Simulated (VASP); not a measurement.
Si: single point with LDA

The system is Si.

```
Si
1.0
     0.00000    2.70098    2.70098
     2.70098    0.00000    2.70098
     2.70098    2.70098    0.00000
Si
2
Direct
  0.00000 0.00000 0.00000
  0.25000 0.25000 0.25000
```

```yaml
Program: VASP 6.6.1
Task: single point
Functional: LDA
Potentials_or_basis: VASP PAW LDA potentials, release 64 (Si)
Cutoff: 500 eV
k_mesh: 10 × 10 × 10
Occupations: gaussian, width 0.01 eV
Spin: no spin polarisation
```

```json
{"Pressure": "0.0 GPa", "Band gap on the k mesh": "0.45 eV (least direct gap 2.53 eV)"}
```

Levels at points of the mesh, in eV from the valence-band top:
| k point | band 2 | band 3 | band 4 | band 5 | band 6 | band 7 |
| --- | --- | --- | --- | --- | --- | --- |
| (0.00, 0.00, 0.00) | 0.00 | 0.00 | 0.00 | 2.53 | 2.53 | 2.53 |
| (0.50, 0.00, 0.00) | -7.07 | -1.21 | -1.21 | 1.49 | 3.29 | 3.29 |
| (0.50, 0.50, 0.00) | -7.87 | -2.89 | -2.89 | 0.57 | 0.57 | 10.11 |

Wall time 12 s on 1 thread of AMD EPYC 7R13 Processor (Zen 3), on a shared host, peak memory 0.11 GiB.

A k mesh can miss the band edges.
